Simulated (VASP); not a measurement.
# MgF2 (Pa-3) in VASP: notebook

Runs on MgF2. Level: PBE. Tasks: single point.

All numbers are computed with VASP 6.6.1; they aren't measurements. Logs are shortened: lines on timing, memory, paths and dates and some standing lists are left out, and cuts for length are marked.

**1. The cell of the first run**

The structure is cubic, space group Pa-3 (No. 205). Conventional cell: a = 5.016 Å, b = 5.016 Å, c = 5.016 Å, α = 90.00°, β = 90.00°, γ = 90.00°. Mg (site symmetry -3) has 6 F at 2.05 Å within 2.7 Å. Within 2.8 Å of F (site symmetry 3) lie 3 Mg at 2.05 Å and 7 F at 2.67 to 2.78 Å.

**2. Single point, PBE**

INCAR

```
  PREC = Accurate
  ENCUT = 600
  EDIFF = 1E-6
  ISMEAR = 0
  SIGMA = 0.02
  LREAL = F
  LASPH = T
  NELM = 120
  ALGO = Normal
  ISIF = 2
  LWAVE = F
  LCHARG = T
  GGA = PE
  LELF = T
  LVHAR = T
  NBANDS = 60
  GGA_COMPAT = F
```

KPOINTS

```
Automatic mesh
0
Gamma
  6 6 6
```

POSCAR

```
MgF2
1.0
    5.0161204821      0.0000000000      0.0000000000
    0.0000000000      5.0161204821      0.0000000000
    0.0000000000      0.0000000000      5.0161204821
Mg F
4 8
Direct
    0.0000000000      0.5000000000      0.5000000000
    0.5000000000      0.5000000000      0.0000000000
    0.5000000000      0.0000000000      0.5000000000
    0.0000000000      0.0000000000      0.0000000000
    0.3398327628      0.1601672372      0.8398327628
    0.1601672372      0.8398327628      0.3398327628
    0.8398327628      0.3398327628      0.1601672372
    0.6601672372      0.6601672372      0.6601672372
    0.3398327628      0.3398327628      0.3398327628
    0.1601672372      0.6601672372      0.8398327628
    0.8398327628      0.1601672372      0.6601672372
    0.6601672372      0.8398327628      0.1601672372
```

Potentials or basis: VASP PAW PBE potentials, release 64 (Mg_sv, F).

Started as:

```bash
> cat potpaw_PBE.64/Mg_sv/POTCAR potpaw_PBE.64/F/POTCAR > POTCAR
> mpirun -np 1 vasp_std > vasp.out
```

OUTCAR:

```text
PREC = Accurate
   ENCUT = 600
   EDIFF = 1E-6
   ISMEAR = 0
   LREAL = F
   LASPH = T
   NELM = 120
   ISIF = 2
   GGA = PE

 ion  position               nearest neighbor table
   1  0.000  0.500  0.500-   6 2.05   7 2.05   8 2.05   9 2.05  10 2.05  11 2.05
   2  0.500  0.500  0.000-   5 2.05   7 2.05   8 2.05   9 2.05  10 2.05  12 2.05
   3  0.500  0.000  0.500-   5 2.05   6 2.05   8 2.05   9 2.05  11 2.05  12 2.05
   4  0.000  0.000  0.000-   5 2.05   6 2.05   7 2.05  10 2.05  11 2.05  12 2.05
   5  0.340  0.160  0.840-   2 2.05   3 2.05   4 2.05
   6  0.160  0.840  0.340-   1 2.05   3 2.05   4 2.05
   7  0.840  0.340  0.160-   1 2.05   2 2.05   4 2.05
   8  0.660  0.660  0.660-   1 2.05   2 2.05   3 2.05
   9  0.340  0.340  0.340-   1 2.05   2 2.05   3 2.05
  10  0.160  0.660  0.840-   1 2.05   2 2.05   4 2.05
  11  0.840  0.160  0.660-   1 2.05   3 2.05   4 2.05
  12  0.660  0.840  0.160-   2 2.05   3 2.05   4 2.05

  LATTYP: Found a simple cubic cell.
 ALAT       =     5.0161204821

  Lattice vectors:

 A1 = (   5.0161204821,   0.0000000000,   0.0000000000)
 A2 = (   0.0000000000,   5.0161204821,   0.0000000000)
 A3 = (   0.0000000000,   0.0000000000,   5.0161204821)

Analysis of symmetry for initial positions (statically):
=====================================================================
 Subroutine PRICEL returns:
 Original cell was already a primitive cell.

 Routine SETGRP: Setting up the symmetry group for a
 simple cubic supercell.

 Subroutine GETGRP returns: Found 24 space group operations
 (whereof  6 operations were pure point group operations)
 out of a pool of 48 trial point group operations.

The static configuration has the point symmetry S_6 .
 The point group associated with its full space group is T_h .

Analysis of symmetry for dynamics (positions and initial velocities):
=====================================================================
 Subroutine PRICEL returns:
 Original cell was already a primitive cell.

 Routine SETGRP: Setting up the symmetry group for a
 simple cubic supercell.

 Subroutine GETGRP returns: Found 24 space group operations
 (whereof  6 operations were pure point group operations)
 out of a pool of 48 trial point group operations.

The dynamic configuration has the point symmetry S_6 .
 The point group associated with its full space group is T_h .

 Subroutine INISYM returns: Found 24 space group operations
 (whereof  6 operations are pure point group operations),
 and found     1 'primitive' translations

----------------------------------------------------------------------------------------

                                     Primitive cell

  volume of cell :     126.2129

  direct lattice vectors                    reciprocal lattice vectors
     5.016120482  0.000000000  0.000000000     0.199357253  0.000000000  0.000000000
     0.000000000  5.016120482  0.000000000     0.000000000  0.199357253  0.000000000
     0.000000000  0.000000000  5.016120482     0.000000000  0.000000000  0.199357253

  length of vectors
     5.016120482  5.016120482  5.016120482     0.199357253  0.199357253  0.199357253

  position of ions in fractional coordinates (direct lattice)
     0.000000000  0.500000000  0.500000000
     0.500000000  0.500000000  0.000000000
     0.500000000  0.000000000  0.500000000
     0.000000000  0.000000000  0.000000000
     0.339832763  0.160167237  0.839832763
     0.160167237  0.839832763  0.339832763
     0.839832763  0.339832763  0.160167237
     0.660167237  0.660167237  0.660167237
     0.339832763  0.339832763  0.339832763
     0.160167237  0.660167237  0.839832763
     0.839832763  0.160167237  0.660167237
     0.660167237  0.839832763  0.160167237

  ion indices of the primitive-cell ions
   primitive index   ion index
                 1           1
                 2           2
                 3           3
                 4           4
                 5           5
                 6           6
                 7           7
                 8           8
                 9           9
                10          10
                11          11
                12          12

----------------------------------------------------------------------------------------

 KPOINTS: Automatic mesh

Automatic generation of k-mesh.
 Grid dimensions read from file:
 generate k-points for:    6    6    6

 Generating k-lattice:

  Cartesian coordinates                     Fractional coordinates (reciprocal lattice)
     0.033226209  0.000000000  0.000000000     0.166666667  0.000000000  0.000000000
     0.000000000  0.033226209  0.000000000     0.000000000  0.166666667  0.000000000
     0.000000000  0.000000000  0.033226209     0.000000000  0.000000000  0.166666667

  Length of vectors
     0.033226209  0.033226209  0.033226209

  Shift w.r.t. Gamma in fractional coordinates (k-lattice)
     0.000000000  0.000000000  0.000000000

 Subroutine IBZKPT returns following result:
 ===========================================

 Found     24 irreducible k-points:

 Following reciprocal coordinates:
            Coordinates               Weight
  0.000000  0.000000  0.000000      1.000000
  0.166667  0.000000  0.000000      6.000000
  0.333333  0.000000  0.000000      6.000000
  0.500000  0.000000  0.000000      3.000000
  0.166667  0.166667  0.000000     12.000000
  0.333333  0.166667  0.000000     12.000000
[... 16 lines left out ...]
  0.500000  0.500000  0.333333      6.000000
  0.500000  0.500000  0.500000      1.000000
   k-points           NKPTS =     24   k-points in BZ     NKDIM =     24   number of bands    NBANDS=     60
   number of dos      NEDOS =    301   number of ions     NIONS =     12
   total plane-waves  NPLWV =  64000
   dimension x,y,z NGX =    40 NGY =   40 NGZ =   40
   dimension x,y,z NGXF=    80 NGYF=   80 NGZF=   80
   ions per type =               4   8
   NGX,Y,Z   is equivalent  to a cutoff of  13.26, 13.26, 13.26 a.u.
   NGXF,Y,Z  is equivalent  to a cutoff of  26.51, 26.51, 26.51 a.u.
 SYSTEM =  unknown system
   PREC   = accura    normal or accurate (medium, high low for compatibility)
   ISTART =      0    job   : 0-new  1-cont  2-samecut
   ICHARG =      2    charge: 1-file 2-atom 10-const
   ISPIN  =      1    spin polarized calculation?
   LNONCOLLINEAR =      F non collinear calculations
   LSORBIT =      F    spin-orbit coupling
   LASPH  =      T    aspherical Exc in radial PAW
   ENCUT  =  600.0 eV  44.10 Ry    6.64 a.u.  10.02 10.02 10.02*2*pi/ulx,y,z
   NELM   =    120;   NELMIN=  2; NELMDL= -5     # of ELM steps
   EDIFF  = 0.1E-05   stopping-criterion for ELM
   LREAL  =      F    real-space projection
   EDIFFG = 0.1E-04   stopping-criterion for IOM
   NSW    =      0    number of steps for IOM
   IBRION =     -1    ionic relax: 0-MD 1-quasi-New 2-CG
   NFREE  =      0    steps in history (QN), initial steepest desc. (CG)
   ISIF   =      2    stress and relaxation
   ISYM   =      2    0-nonsym 1-usesym 2-fastsym
   POTIM  = 0.5000    time-step for ionic-motion
   TEBEG  =    0.0;   TEEND  =   0.0 temperature during run
   PSTRESS=    0.0 pullay stress
   NELECT =      96.0000    total number of electrons
   NUPDOWN=      -1.0000    fix difference up-down
   EMIN   =  10.00;   EMAX   =-10.00  energy-range for DOS
   EFERMI =   0.00;   METHOD = LEGACY
   ISMEAR =     0;   SIGMA  =   0.02  broadening in eV -4-tet -1-fermi 0-gaus
   EFERMI_NEDOS =   21; number of points for ismear=-14 and -15
   IALGO  =     38    algorithm
   IMIX   =      4    mixing-type and parameters
     AMIX     =   0.40;   BMIX     =  1.00
     AMIX_MAG =   1.60;   BMIX_MAG =  1.00
  volume/ion in A,a.u.               =      10.52        70.98
  Fermi-wavevector in a.u.,A,eV,Ry     =   1.494390  2.823988 30.384550  2.233201
  Thomas-Fermi vector in A             =   2.606669
   LORBIT       =      0    0 simple, 1 ext, 2 COOP (PROOUT), +10 PAW based schemes
   GGA     = PE    functional components
   LHFCALC =     F    Hartree Fock is set to
   AEXX    =    0.0000 exact exchange contribution
   IVDW    =     0    specifies the selected vdW correction
   LEPSILON=     F    determine dielectric tensor
   LRPA    =     F    only Hartree local field effects (RPA)
 non-spin polarized calculation
 Gauss-broadening in eV      SIGMA  =   0.02
  energy-cutoff  :      600.00
  volume of cell :      126.21
 maximum number of plane-waves:      4248
   NGX = 21   NGY = 21   NGZ = 21

 number of electron      95.9999927 magnetization

 Free energy of the ion-electron system (eV)
  ---------------------------------------------------
  ext. energy  EPLUGINS =         0.00000000
  ---------------------------------------------------
  free energy    TOTEN  =       -62.24694001 eV

  energy without entropy =      -62.24694001  energy(sigma->0) =      -62.24694001

 E-fermi :  -0.7977     XC(G=0): -10.1984

 val. band max:       -0.8944033441   @ k =   0.0000   0.0000   0.0000
 cond. band min:       5.8116405794   @ k =   0.0000   0.0000   0.0000
 fundamental gap:      6.7060439235
 Fermi energy:        -0.7977467790

 k-point     1 :       0.0000    0.0000    0.0000
  band No.  band energies     occupation
      1     -72.1106      2.00000
      2     -72.1092      2.00000
      3     -72.1092      2.00000
      4     -72.1092      2.00000
      5     -38.9119      2.00000
      6     -38.9089      2.00000
[... 52 lines left out ...]
     59      14.1035      0.00000
     60      14.1035      0.00000

 k-point     2 :       0.1667    0.0000    0.0000
  band No.  band energies     occupation
      1     -72.1103      2.00000
      2     -72.1095      2.00000
      3     -72.1095      2.00000
      4     -72.1094      2.00000
      5     -38.9117      2.00000
      6     -38.9091      2.00000
[... 52 lines left out ...]
     59      14.0838      0.00000
     60      14.2734      0.00000

 k-point     3 :       0.3333    0.0000    0.0000
  band No.  band energies     occupation
      1     -72.1101      2.00000
      2     -72.1095      2.00000
      3     -72.1095      2.00000
      4     -72.1095      2.00000
      5     -38.9110      2.00000
      6     -38.9095      2.00000
[... 1312 lines left out ...]
     59      14.7476      0.00000
     60      14.7476      0.00000

 k-point    24 :       0.5000    0.5000    0.5000
  band No.  band energies     occupation
      1     -72.1097      2.00000
      2     -72.1097      2.00000
      3     -72.1097      2.00000
      4     -72.1097      2.00000
      5     -38.9103      2.00000
      6     -38.9103      2.00000
[... 52 lines left out ...]
     59      14.8651      0.00000
     60      14.8651      0.00000

------------------------ aborting loop because EDIFF is reached ----------------------------------------

  FORCE on cell =-STRESS in cart. coord.  units (eV):
  Direction    XX          YY          ZZ          XY          YZ          ZX
  --------------------------------------------------------------------------------------
  -------------------------------------------------------------------------------------
  Total       -0.3012553     -0.3012553     -0.3012553     -0.0000000      0.0000000     -0.0000000
  in kB       -3.8242070     -3.8242070     -3.8242070     -0.0000000      0.0000000     -0.0000000
  external PRESSURE =      -3.8242070 kB  Pullay stress =       0.0000000 kB

 VOLUME and BASIS-vectors are now :
 -----------------------------------------------------------------------------
  energy-cutoff  :      600.00
  volume of cell :      126.21
      direct lattice vectors                 reciprocal lattice vectors
     5.016120482  0.000000000  0.000000000     0.199357253  0.000000000  0.000000000
     0.000000000  5.016120482  0.000000000     0.000000000  0.199357253  0.000000000
     0.000000000  0.000000000  5.016120482     0.000000000  0.000000000  0.199357253

 POSITION                                       TOTAL-FORCE (eV/Angst)
 -----------------------------------------------------------------------------------
      0.00000      2.50806      2.50806         0.000000     -0.000000      0.000000
      2.50806      2.50806      0.00000         0.000000     -0.000000      0.000000
      2.50806      0.00000      2.50806         0.000000     -0.000000      0.000000
      0.00000      0.00000      0.00000         0.000000     -0.000000      0.000000
      1.70464      0.80342      4.21270         0.000367     -0.000367      0.000367
      0.80342      4.21270      1.70464        -0.000367      0.000367      0.000367
      4.21270      1.70464      0.80342         0.000367      0.000367     -0.000367
      3.31148      3.31148      3.31148        -0.000367     -0.000367     -0.000367
      1.70464      1.70464      1.70464         0.000367      0.000367      0.000367
      0.80342      3.31148      4.21270        -0.000367     -0.000367      0.000367
      4.21270      0.80342      3.31148         0.000367     -0.000367     -0.000367
      3.31148      4.21270      0.80342        -0.000367      0.000367     -0.000367
 -----------------------------------------------------------------------------------
    total drift:                                0.000000     -0.000000     -0.000000

  FREE ENERGIE OF THE ION-ELECTRON SYSTEM (eV)
  ---------------------------------------------------
  free  energy   TOTEN  =       -62.2469400069 eV

  energy  without entropy=      -62.2469400069  energy(sigma->0) =      -62.24694001
```

Wall time 2.6 min (1 thread of Intel Xeon Platinum 8259CL at 2.50GHz (Skylake/Cascade Lake), shared host); peak memory 0.33 GiB.

Results:

| Quantity | Value |
| --- | --- |
| Free energy | -62.2469 eV |
| Pressure | -0.4 GPa |
| Band gap on the k mesh | 6.71 eV |

Levels at points of the mesh, in eV from the valence-band top:
```
           k point  band 46  band 47  band 48  band 49  band 50  band 51
(0.00, 0.00, 0.00)     0.00     0.00     0.00     6.71    12.36    12.36
(0.50, 0.00, 0.00)    -0.28    -0.06    -0.06     8.94     8.94    12.68
(0.50, 0.50, 0.00)    -0.26    -0.26    -0.26    10.49    10.49    10.49
(0.50, 0.50, 0.50)    -0.47    -0.47    -0.47    11.63    11.63    11.63
```

Caveat: the cutoff is under 1.25 times the usual one of these potentials, so pressure, stress and relaxed cells hold a basis-set (Pulay) error.

[end of part 1 of 3]
